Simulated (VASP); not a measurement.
# Mg (C2/m) in VASP: single point with PBE

Aim: the single point of Mg with PBE.

All numbers are computed with VASP 6.6.1; they aren't measurements. Logs are shortened: lines on timing, memory, paths and dates and some standing lists are left out, and cuts for length are marked.

## (1) The cell of the first run

It takes space group C2/m (No. 12, monoclinic). Conventional cell: a = 11.423 Å, b = 3.088 Å, c = 7.330 Å, α = 90.00°, β = 106.45°, γ = 90.00°. Mg (site symmetry m) has 4 Mg at 3.09 to 3.15 Å within 4.1 Å.

## (2) Single point, PBE

INCAR

```
SYSTEM = Mg
ALGO     = Normal         ! electronic algorithm
EDIFF    = 1E-7           ! SCF threshold, eV
ENCUT    = 520            ! plane-wave cutoff, eV
GGA      = PE             ! functional
ISIF     = 2              ! what is computed and relaxed
ISMEAR   = 0              ! smearing method
LASPH    = .True.         ! aspherical terms in the spheres
LCHARG   = .True.         ! write CHGCAR
LELF     = .True.         ! ELF
LREAL    = .False.        ! projectors in reciprocal space
LVHAR    = .True.       
LWAVE    = .False.        ! write WAVECAR
NBANDS   = 9              ! bands
NELM     = 60             ! most SCF steps
PREC     = Accurate       ! precision mode
SIGMA    = 0.1            ! smearing width, eV
```

KPOINTS

```
k-points
0
Gamma
  6 6 4
  0 0 0
```

POSCAR

```
Mg
1.0
    5.7117109322     -1.5437898521     -0.0121443761
    5.7117109322      1.5437898521     -0.0121443761
   -2.0603117935      0.0000000000      7.0343405291
Mg
2
Direct
    0.0565936458      0.0565936458      0.6124689613
    0.3821225305      0.3821225305      0.2666007964
```

Potentials or basis: VASP PAW PBE potentials, release 64 (Mg).

The run is started by

```console
$ cat potpaw_PBE.64/Mg/POTCAR > POTCAR
$ mpirun -np 1 vasp_std > vasp.out
```

OUTCAR:

```text
SYSTEM = Mg
   EDIFF = 1E-7
   ENCUT = 520
   GGA = PE
   ISIF = 2
   ISMEAR = 0
   LASPH = .True.
   LREAL = .False.
   NELM = 60
   PREC = Accurate

 ion  position               nearest neighbor table
   1  0.057  0.057  0.612-   2 3.15   2 3.15
   2  0.382  0.382  0.267-   1 3.15   1 3.15

  LATTYP: Found a base centered monoclinic cell.
 ALAT       =    11.4234476860
 B/A-ratio  =     0.2702844000
 C/A-ratio  =     0.6416503225
 COS(beta)  =    -0.2831246435

  Lattice vectors:

 A1 = (   5.7117109322,  -1.5437898521,  -0.0121443761)
 A2 = (   5.7117109322,   1.5437898521,  -0.0121443761)
 A3 = (  -2.0603117935,   0.0000000000,   7.0343405291)

Analysis of symmetry for initial positions (statically):
=====================================================================
 Subroutine PRICEL returns:
 Original cell was already a primitive cell.

 Routine SETGRP: Setting up the symmetry group for a
 base centered monoclinic supercell.

 Subroutine GETGRP returns: Found  4 space group operations
 (whereof  2 operations were pure point group operations)
 out of a pool of  4 trial point group operations.

The static configuration has the point symmetry C_1h.
 The point group associated with its full space group is C_2h.

Analysis of symmetry for dynamics (positions and initial velocities):
=====================================================================
 Subroutine PRICEL returns:
 Original cell was already a primitive cell.

 Routine SETGRP: Setting up the symmetry group for a
 base centered monoclinic supercell.

 Subroutine GETGRP returns: Found  4 space group operations
 (whereof  2 operations were pure point group operations)
 out of a pool of  4 trial point group operations.

The dynamic configuration has the point symmetry C_1h.
 The point group associated with its full space group is C_2h.

 Subroutine INISYM returns: Found  4 space group operations
 (whereof  2 operations are pure point group operations),
 and found     1 'primitive' translations

----------------------------------------------------------------------------------------

                                     Primitive cell

  volume of cell :     123.9759

  direct lattice vectors                    reciprocal lattice vectors
     5.711710932 -1.543789852 -0.012144376     0.087593994 -0.323878279  0.025655701
     5.711710932  1.543789852 -0.012144376     0.087593994  0.323878279  0.025655701
    -2.060311793  0.000000000  7.034340529     0.000302452  0.000000000  0.142248323

  length of vectors
     5.916677815  5.916677815  7.329858891     0.336493777  0.336493777  0.142248645

  position of ions in fractional coordinates (direct lattice)
     0.056593646  0.056593646  0.612468961
     0.382122530  0.382122530  0.266600796

  ion indices of the primitive-cell ions
   primitive index   ion index
                 1           1
                 2           2

----------------------------------------------------------------------------------------

 KPOINTS: k-points

Automatic generation of k-mesh.
 Grid dimensions read from file:
 generate k-points for:    6    6    4

 Generating k-lattice:

  Cartesian coordinates                     Fractional coordinates (reciprocal lattice)
     0.014598999 -0.053979713  0.004275950     0.166666667  0.000000000  0.000000000
     0.014598999  0.053979713  0.004275950     0.000000000  0.166666667  0.000000000
     0.000075613  0.000000000  0.035562081    -0.000000000 -0.000000000  0.250000000

  Length of vectors
     0.056082296  0.056082296  0.035562161

  Shift w.r.t. Gamma in fractional coordinates (k-lattice)
     0.000000000  0.000000000  0.000000000

 Subroutine IBZKPT returns following result:
 ===========================================

 Found     47 irreducible k-points:

 Following reciprocal coordinates:
            Coordinates               Weight
  0.000000  0.000000  0.000000      1.000000
  0.166667  0.000000  0.000000      4.000000
  0.333333  0.000000 -0.000000      4.000000
  0.500000  0.000000 -0.000000      2.000000
  0.166667  0.166667 -0.000000      2.000000
  0.333333  0.166667 -0.000000      4.000000
[... 16 lines left out ...]
 -0.333333  0.166667  0.250000      4.000000
 -0.166667  0.166667  0.250000      4.000000
 [... further k-points ...]
   k-points           NKPTS =     47   k-points in BZ     NKDIM =     47   number of bands    NBANDS=      9
   number of dos      NEDOS =    301   number of ions     NIONS =      2
   total plane-waves  NPLWV = 129024
   dimension x,y,z NGX =    48 NGY =   48 NGZ =   56
   dimension x,y,z NGXF=    96 NGYF=   96 NGZF=  112
   ions per type =               2
   NGX,Y,Z   is equivalent  to a cutoff of  13.49, 13.49, 12.70 a.u.
   NGXF,Y,Z  is equivalent  to a cutoff of  26.97, 26.97, 25.40 a.u.
 SYSTEM =  Mg
   PREC   = accura    normal or accurate (medium, high low for compatibility)
   ISTART =      0    job   : 0-new  1-cont  2-samecut
   ICHARG =      2    charge: 1-file 2-atom 10-const
   ISPIN  =      1    spin polarized calculation?
   LNONCOLLINEAR =      F non collinear calculations
   LSORBIT =      F    spin-orbit coupling
   LASPH  =      T    aspherical Exc in radial PAW
   ENCUT  =  520.0 eV  38.22 Ry    6.18 a.u.  11.00 11.00 13.63*2*pi/ulx,y,z
   NELM   =     60;   NELMIN=  2; NELMDL= -5     # of ELM steps
   EDIFF  = 0.1E-06   stopping-criterion for ELM
   LREAL  =      F    real-space projection
   EDIFFG = 0.1E-05   stopping-criterion for IOM
   NSW    =      0    number of steps for IOM
   IBRION =     -1    ionic relax: 0-MD 1-quasi-New 2-CG
   NFREE  =      0    steps in history (QN), initial steepest desc. (CG)
   ISIF   =      2    stress and relaxation
   ISYM   =      2    0-nonsym 1-usesym 2-fastsym
   POTIM  = 0.5000    time-step for ionic-motion
   TEBEG  =    0.0;   TEEND  =   0.0 temperature during run
   PSTRESS=    0.0 pullay stress
   NELECT =       4.0000    total number of electrons
   NUPDOWN=      -1.0000    fix difference up-down
   EMIN   =  10.00;   EMAX   =-10.00  energy-range for DOS
   EFERMI =   0.00;   METHOD = LEGACY
   ISMEAR =     0;   SIGMA  =   0.10  broadening in eV -4-tet -1-fermi 0-gaus
   EFERMI_NEDOS =   21; number of points for ismear=-14 and -15
   IALGO  =     38    algorithm
   IMIX   =      4    mixing-type and parameters
     AMIX     =   0.40;   BMIX     =  1.00
     AMIX_MAG =   1.60;   BMIX_MAG =  1.00
  volume/ion in A,a.u.               =      61.99       418.32
  Fermi-wavevector in a.u.,A,eV,Ry     =   0.521174  0.984875  3.695641  0.271622
  Thomas-Fermi vector in A             =   1.539377
   LORBIT       =      0    0 simple, 1 ext, 2 COOP (PROOUT), +10 PAW based schemes
   GGA     = PE    functional components
   LHFCALC =     F    Hartree Fock is set to
   AEXX    =    0.0000 exact exchange contribution
   IVDW    =     0    specifies the selected vdW correction
   LEPSILON=     F    determine dielectric tensor
   LRPA    =     F    only Hartree local field effects (RPA)
 non-spin polarized calculation
 Gauss-broadening in eV      SIGMA  =   0.10
  energy-cutoff  :      520.00
  volume of cell :      123.98
 maximum number of plane-waves:      3366
 NGX is ok and might be reduce to    48
   NGX = 21   NGY = 21   NGZ = 27

 number of electron       4.0000000 magnetization

 Free energy of the ion-electron system (eV)
  ---------------------------------------------------
  ext. energy  EPLUGINS =         0.00000000
  ---------------------------------------------------
  free energy    TOTEN  =        -1.17354474 eV

  energy without entropy =       -1.16311833  energy(sigma->0) =       -1.16833154

 E-fermi :  -1.0375     XC(G=0):  -5.2904

 val. band max:       -1.0694762308   @ k =  -0.3333   0.3333   0.5000
 cond. band min:      -1.0279929485   @ k =   0.5000   0.5000  -0.0000
 fundamental gap:      0.0414832822
 Fermi energy:        -1.0375190862

 k-point     1 :       0.0000    0.0000    0.0000
  band No.  band energies     occupation
      1      -5.2438      2.00000
      2      -2.5202      2.00000
      3      -0.9478      0.20434
      4       0.3367      0.00000
      5       0.8817      0.00000
      6       2.7119      0.00000
      7       2.9381      0.00000
      8       5.1147      0.00000
      9       5.5520      0.00000

 k-point     2 :       0.1667    0.0000    0.0000
  band No.  band energies     occupation
      1      -4.7884      2.00000
      2      -2.1246      2.00000
      3      -0.4774      0.00000
      4       0.4912      0.00000
      5       1.4520      0.00000
      6       2.9567      0.00000
      7       3.8003      0.00000
      8       4.7292      0.00000
      9       5.6751      0.00000

 k-point     3 :       0.3333    0.0000   -0.0000
  band No.  band energies     occupation
      1      -3.4401      2.00000
      2      -0.9688      0.33133
      3       0.8859      0.00000
      4       1.3857      0.00000
      5       1.8290      0.00000
      6       2.6662      0.00000
      7       3.6863      0.00000
      8       4.6537      0.00000
      9       5.5472      0.00000

 k-point     4 :       0.5000    0.0000   -0.0000
  band No.  band energies     occupation
      1      -1.3018      1.99981
      2      -1.2536      1.99775
      3       0.8951      0.00000
      4       1.3294      0.00000
      5       2.9874      0.00000
      6       3.0729      0.00000
      7       3.2765      0.00000
      8       3.5344      0.00000
      9       4.3899      0.00000

 k-point     5 :       0.1667    0.1667   -0.0000
  band No.  band energies     occupation
      1      -5.1710      2.00000
      2      -2.6527      2.00000
      3      -0.7519      0.00005
      4      -0.2837      0.00000
      5       1.0078      0.00000
      6       2.7854      0.00000
      7       3.7992      0.00000
      8       4.1024      0.00000
      9       6.8343      0.00000

 k-point     6 :       0.3333    0.1667   -0.0000
  band No.  band energies     occupation
      1      -4.6540      2.00000
      2      -2.3604      2.00000
      3      -0.3037      0.00000
      4       0.0358      0.00000
      5       1.1928      0.00000
      6       3.4891      0.00000
      7       3.8108      0.00000
      8       5.2131      0.00000
      9       5.4758      0.00000
[... 169 lines left out ...]
 k-point    21 :       0.3333    0.1667    0.2500
  band No.  band energies     occupation
      1      -4.5720      2.00000
      2      -2.6972      2.00000
      3      -0.5258      0.00000
      4       0.8763      0.00000
      5       1.6889      0.00000
      6       2.5902      0.00000
      7       3.8652      0.00000
      8       5.2622      0.00000
      9       5.4349      0.00000

 k-point    22 :       0.5000    0.1667    0.2500
  band No.  band energies     occupation
      1      -3.2122      2.00000
      2      -1.4152      2.00000
      3       0.4924      0.00000
      4       1.5439      0.00000
      5       1.9567      0.00000
      6       2.8317      0.00000
      7       3.9454      0.00000
      8       4.1508      0.00000
      9       5.7274      0.00000

 k-point    23 :      -0.3333    0.1667    0.2500
  band No.  band energies     occupation
      1      -1.3596      1.99999
      2      -1.1087      1.68570
      3       0.8079      0.00000
      4       1.1094      0.00000
      5       2.4711      0.00000
      6       3.1871      0.00000
      7       3.6166      0.00000
      8       3.8303      0.00000
      9       4.8271      0.00000

 k-point    24 :      -0.1667    0.1667    0.2500
  band No.  band energies     occupation
      1      -3.4460      2.00000
      2      -1.2485      1.99716
      3       1.2753      0.00000
      4       1.8459      0.00000
      5       2.0132      0.00000
      6       2.5720      0.00000
      7       3.6923      0.00000
      8       4.6913      0.00000
      9       5.2593      0.00000

 [... further k-points ...]
[... 5 lines left out ...]
  --------------------------------------------------------------------------------------
  -------------------------------------------------------------------------------------
  Total       -0.8002991      0.4009542     -0.9803554      0.0000000      0.0000000     -0.1405247
  in kB      -10.3425033      5.1816503    -12.6694246      0.0000000      0.0000000     -1.8160426
  external PRESSURE =      -5.9434259 kB  Pullay stress =       0.0000000 kB

 VOLUME and BASIS-vectors are now :
 -----------------------------------------------------------------------------
  energy-cutoff  :      520.00
  volume of cell :      123.98
      direct lattice vectors                 reciprocal lattice vectors
     5.711710932 -1.543789852 -0.012144376     0.087593994 -0.323878279  0.025655701
     5.711710932  1.543789852 -0.012144376     0.087593994  0.323878279  0.025655701
    -2.060311793  0.000000000  7.034340529     0.000302452  0.000000000  0.142248323

 POSITION                                       TOTAL-FORCE (eV/Angst)
 -----------------------------------------------------------------------------------
     -0.61538      0.00000      4.30694        -0.012299      0.000000     -0.095367
      3.81587      0.00000      1.86608         0.012299      0.000000      0.095367
 -----------------------------------------------------------------------------------
    total drift:                               -0.000000      0.000000      0.000000

  FREE ENERGIE OF THE ION-ELECTRON SYSTEM (eV)
  ---------------------------------------------------
  free  energy   TOTEN  =        -1.1735447418 eV

  energy  without entropy=       -1.1631183311  energy(sigma->0) =       -1.16833154
```

It took 2.3 min on 1 thread of AMD EPYC 7R43 (Zen 3), shared host; peak memory 0.3 GiB.

What came out:

- Free energy: -1.1735 eV
- Pressure: -0.6 GPa
- Largest force: 0.096 eV/Å
- Band gap on the k mesh: zero (band 2 reaches -0.84 eV, above the bottom of band 3 at -1.54 eV)

Forces in eV/Å, atoms in the order of the input:
```
Mg  -0.012  0.000 -0.095
Mg   0.012  0.000  0.095
```
